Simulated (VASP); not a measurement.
# In2O3 (Ia-3) in VASP: settings compared, part 2 of 2

VASP 6.6.1.

### 3 Single point, r2SCAN

This run uses another cell than the first one, of 13.62 Å³/atom.

POSCAR

```
In2O3
1.0
   -5.1449114197      5.1449114197      5.1449114197
    5.1449114197     -5.1449114197      5.1449114197
    5.1449114197      5.1449114197     -5.1449114197
In O
16 24
Direct
    0.2500000000      0.2162367782      0.9662367782
    0.7500000000      0.2837632218      0.5337632218
    0.9662367782      0.2500000000      0.2162367782
    0.5337632218      0.7500000000      0.2837632218
    0.2162367782      0.9662367782      0.2500000000
    0.2837632218      0.5337632218      0.7500000000
    0.7500000000      0.7837632218      0.0337632218
    0.2500000000      0.7162367782      0.4662367782
    0.0337632218      0.7500000000      0.7837632218
    0.4662367782      0.2500000000      0.7162367782
    0.7837632218      0.0337632218      0.7500000000
    0.7162367782      0.4662367782      0.2500000000
    0.5000000000      0.5000000000      0.5000000000
    0.5000000000      0.0000000000      0.0000000000
    0.0000000000      0.5000000000      0.0000000000
    0.0000000000      0.0000000000      0.5000000000
    0.5368475834      0.7721131266      0.5441941989
    0.7279189277      0.9926533845      0.9558058011
    0.9631524166      0.5073466155      0.2352655432
    0.7720810723      0.7278868734      0.2647344568
    0.5441941989      0.5368475834      0.7721131266
    0.9558058011      0.7279189277      0.9926533845
    0.2352655432      0.9631524166      0.5073466155
    0.2647344568      0.7720810723      0.7278868734
    0.7721131266      0.5441941989      0.5368475834
    0.9926533845      0.9558058011      0.7279189277
    0.5073466155      0.2352655432      0.9631524166
    0.7278868734      0.2647344568      0.7720810723
    0.4631524166      0.2278868734      0.4558058011
    0.2720810723      0.0073466155      0.0441941989
    0.0368475834      0.4926533845      0.7647344568
    0.2279189277      0.2721131266      0.7352655432
    0.4558058011      0.4631524166      0.2278868734
    0.0441941989      0.2720810723      0.0073466155
    0.7647344568      0.0368475834      0.4926533845
    0.7352655432      0.2279189277      0.2721131266
    0.2278868734      0.4558058011      0.4631524166
    0.0073466155      0.0441941989      0.2720810723
    0.4926533845      0.7647344568      0.0368475834
    0.2721131266      0.7352655432      0.2279189277
```

INCAR.step1

```
SYSTEM = In2O3
ALGO = Normal
EDIFF = 1E-5
ENCUT = 660
GGA = PE
GGA_COMPAT = .FALSE.
ISMEAR = 0
KPAR = 4
LASPH = .TRUE.
LCHARG = .FALSE.
LREAL = Auto
LWAVE = .TRUE.
NBANDS = 202
NELM = 120
PREC = Accurate
SIGMA = 0.02
```

INCAR.step2

```
SYSTEM = In2O3
ALGO = Normal
EDIFF = 1E-6
ENCUT = 660
GGA_COMPAT = .FALSE.
ISIF = 2
ISMEAR = 0
ISTART = 1
KPAR = 4
LASPH = .TRUE.
LCHARG = .FALSE.
LMIXTAU = .TRUE.
LREAL = Auto
LWAVE = .FALSE.
METAGGA = R2SCAN
NBANDS = 202
NELM = 120
PREC = Accurate
SIGMA = 0.02
```

KPOINTS

```
k-points
0
G
  4 4 4
  0 0 0
```

Potentials or basis: VASP PAW PBE potentials, release 64 (In_d, O).

On the command line:

```console
$ cat potpaw_PBE.64/In_d/POTCAR potpaw_PBE.64/O/POTCAR > POTCAR
$ cp INCAR.step1 INCAR
$ mpirun -np 4 vasp_std > vasp.out
$ cp INCAR.step2 INCAR
$ mpirun -np 4 vasp_std > vasp.out
```

OUTCAR:

```text
SYSTEM = In2O3
   EDIFF = 1E-6
   ENCUT = 660
   ISIF = 2
   ISMEAR = 0
   ISTART = 1
   LASPH = .TRUE.
   LREAL = Auto
   METAGGA = R2SCAN
   NELM = 120
   PREC = Accurate

 ion  position               nearest neighbor table
   1  0.250  0.216  0.966-  34 2.16  33 2.16  32 2.24  30 2.24  27 2.25  26 2.25  14 3.40  16 3.40
                             9 3.42  10 3.42  11 3.42  12 3.42  15 3.89  13 3.89   4 3.91   5 3.91
   2  0.750  0.284  0.534-  35 2.16  36 2.16  29 2.24  31 2.24  28 2.25  25 2.25  13 3.40  15 3.40
                             9 3.42  10 3.42  11 3.42  12 3.42  16 3.89  14 3.89   3 3.91   4 3.91
   3  0.966  0.250  0.216-  38 2.16  37 2.16  36 2.24  34 2.24  19 2.25  18 2.25  14 3.40  15 3.40
[... 1841 lines left out ...]
  external PRESSURE =     -52.8185512 kB  Pullay stress =       0.0000000 kB

 VOLUME and BASIS-vectors are now :
 -----------------------------------------------------------------------------
  energy-cutoff  :      660.00
  volume of cell :      544.75
      direct lattice vectors                 reciprocal lattice vectors
    -5.144911420  5.144911420  5.144911420     0.000000000  0.097183403  0.097183403
     5.144911420 -5.144911420  5.144911420     0.097183403  0.000000000  0.097183403
     5.144911420  5.144911420 -5.144911420     0.097183403  0.097183403  0.000000000

 POSITION                                       TOTAL-FORCE (eV/Angst)
 -----------------------------------------------------------------------------------
      4.79749      5.14491     -2.57246        -0.017762     -0.000000      0.000000
      0.34742      5.14491      2.57246         0.017762     -0.000000      0.000000
     -2.57246      4.79749      5.14491        -0.000000     -0.017762      0.000000
      2.57246      0.34742      5.14491        -0.000000      0.017762      0.000000
      5.14491     -2.57246      4.79749        -0.000000     -0.000000     -0.017762
      5.14491      2.57246      0.34742        -0.000000     -0.000000      0.017762
[... 32 lines left out ...]
      1.58941     -1.21026      6.27957        -0.017643      0.016161      0.037411
      3.55550     -1.21026      4.01025         0.017643      0.016161     -0.037411
 -----------------------------------------------------------------------------------
    total drift:                                0.000000      0.000000     -0.000000

  FREE ENERGIE OF THE ION-ELECTRON SYSTEM (eV)
  ---------------------------------------------------
  free  energy   TOTEN  =      -578.5897447041 eV

  energy  without entropy=     -578.5897447041  energy(sigma->0) =     -578.58974470
```

OSZICAR.step1:

```text
N       E                     dE             d eps       ncg     rms          rms(c)
DAV:   1     0.715204391178E+04    0.71520E+04   -0.17023E+05  3240   0.287E+03
DAV:   2     0.187112668324E+04   -0.52809E+04   -0.51187E+04  3232   0.879E+02
DAV:   3     0.835018034289E+02   -0.17876E+04   -0.16840E+04  3296   0.386E+02
DAV:   4    -0.249372516724E+03   -0.33287E+03   -0.32380E+03  4328   0.159E+02
DAV:   5    -0.263986357645E+03   -0.14614E+02   -0.14455E+02  4288   0.370E+01    0.436E+01
DAV:   6    -0.222776978566E+03    0.41209E+02   -0.19709E+02  4800   0.638E+01    0.367E+01
DAV:   7    -0.223499549043E+03   -0.72257E+00   -0.17248E+01  3952   0.120E+01    0.920E+00
DAV:   8    -0.223265361129E+03    0.23419E+00   -0.13898E+00  5040   0.394E+00    0.532E+00
DAV:   9    -0.223198511886E+03    0.66849E-01   -0.34426E-01  4720   0.325E+00    0.850E-01
DAV:  10    -0.223197193915E+03    0.13180E-02   -0.76101E-02  4400   0.151E+00    0.240E-01
DAV:  11    -0.223202222520E+03   -0.50286E-02   -0.13905E-02  4760   0.400E-01    0.222E-01
DAV:  12    -0.223202194856E+03    0.27664E-04   -0.39301E-03  4416   0.299E-01    0.487E-02
DAV:  13    -0.223202226491E+03   -0.31636E-04   -0.21649E-04  4200   0.525E-02    0.212E-02
DAV:  14    -0.223202237108E+03   -0.10616E-04   -0.14059E-05  2184   0.195E-02    0.121E-02
DAV:  15    -0.223202237752E+03   -0.64412E-06   -0.62423E-06  2064   0.172E-02
   1 F= -.22320224E+03 E0= -.22320224E+03  d E =-.424203E-11
```

Wall time 30 min (4 MPI ranks of Intel Xeon 6975P-C (Granite Rapids), shared host); peak memory 1.6 GiB.

Results:

- Free energy: -578.5897 eV
- Pressure: -5.3 GPa
- Largest force: 0.044 eV/Å
- Band gap on the k mesh: 1.44 eV

Forces in eV/Å, atoms in the order of the input:
```
In  -0.018  0.000  0.000
In   0.018  0.000  0.000
In   0.000 -0.018  0.000
In   0.000  0.018  0.000
In   0.000  0.000 -0.018
In   0.000  0.000  0.018
In   0.018  0.000  0.000
In  -0.018  0.000  0.000
In   0.000  0.018  0.000
In   0.000 -0.018  0.000
In   0.000  0.000  0.018
In   0.000  0.000 -0.018
In   0.000  0.000  0.000
In   0.000  0.000  0.000
In   0.000  0.000  0.000
In   0.000  0.000  0.000
O   -0.037 -0.018  0.016
O    0.037  0.018  0.016
O   -0.037  0.018 -0.016
O    0.037 -0.018 -0.016
O    0.016 -0.037 -0.018
O    0.016  0.037  0.018
O   -0.016 -0.037  0.018
O   -0.016  0.037 -0.018
O   -0.018  0.016 -0.037
O    0.018  0.016  0.037
O    0.018 -0.016 -0.037
O   -0.018 -0.016  0.037
O    0.037  0.018 -0.016
O   -0.037 -0.018 -0.016
O    0.037 -0.018  0.016
O   -0.037  0.018  0.016
O   -0.016  0.037  0.018
O   -0.016 -0.037 -0.018
O    0.016  0.037 -0.018
O    0.016 -0.037  0.018
O    0.018 -0.016  0.037
O   -0.018 -0.016 -0.037
O   -0.018  0.016  0.037
O    0.018  0.016 -0.037
```

Levels at points of the mesh, in eV from the valence-band top:
| k point | band 172 | band 173 | band 174 | band 175 | band 176 | band 177 | band 178 | band 179 | band 180 | band 181 |
| --- | --- | --- | --- | --- | --- | --- | --- | --- | --- | --- |
| (0.00, 0.00, 0.00) | -0.23 | -0.23 | 0.00 | 0.00 | 0.00 | 1.44 | 5.82 | 5.82 | 5.82 | 5.87 |
| (0.50, 0.00, 0.00) | -0.21 | -0.13 | -0.13 | -0.02 | -0.02 | 3.48 | 3.48 | 5.26 | 5.26 | 5.36 |
| (0.50, 0.50, 0.50) | -0.23 | -0.21 | -0.21 | -0.21 | -0.14 | 4.40 | 4.40 | 4.40 | 4.46 | 4.46 |

Caveat: the cell stands under tension; the PAW data sets were made with another functional, which shifts forces and pressure a little; spin-orbit coupling is left out, which moves the levels of the heavy elements. r2SCAN opens gaps a little over a GGA but as a rule still falls short of measured ones.

### 4 Comparison with measurements

Step 2. A measured gap of In2O3 is 2.7 eV (direct; quoted in “Macro- and microscopic properties of strontium doped indium oxide”, 2014, arxiv:1407.6471); the calculated 0.94 eV misses it by -1.76 eV. So large a miss can be the level of theory's own, or it may mean another phase, state or a wrong row. Spin-orbit coupling on In is left out. The value is that of PBE, without temperature or zero-point motion. Semilocal functionals fall short of measured gaps as a rule.
